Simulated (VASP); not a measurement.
Zn, 6 atoms in the cell. The cell holds a slab with vacuum, 6 atoms: a = 2.590 Å, b = 4.916 Å, c = 21.233 Å, α = 90.00°, β = 90.00°, γ = 90.00°. 

| Property | Result |
| --- | --- |
| Program | VASP 6.6.1 |
| Task | single point |
| Functional | PBEsol |
| Potentials or basis | VASP PAW PBE potentials, release 64 (Zn) |
| Cutoff | 520 eV |
| k mesh | 16 × 8 × 1 |
| Occupations | fermi-dirac, width 0.05 eV |
| Spin | no spin polarisation |
| Dipole correction | yes |
| Electric field (eV/Å) | -0.1 eV/Å |
| Further INCAR settings | ALGO = Normal; EDIFF = 1e-07; NBANDS = 45; EFIELD = -0.1 |

Potentials or basis: VASP PAW PBE potentials, release 64 (Zn).

Launch:

```bash
$ cat potpaw_PBE.64/Zn/POTCAR > POTCAR
$ mpirun -np 1 vasp_std > vasp.out
```

Hardware: 1 thread of Intel Xeon 8481C (shared host).

Problem. Estimate the wall time of this run.

Solution. Run time: 18 min on 1 thread of Intel Xeon 8481C (shared host), peak memory 0.59 GiB. Counts: scf iterations 29, k points 45.
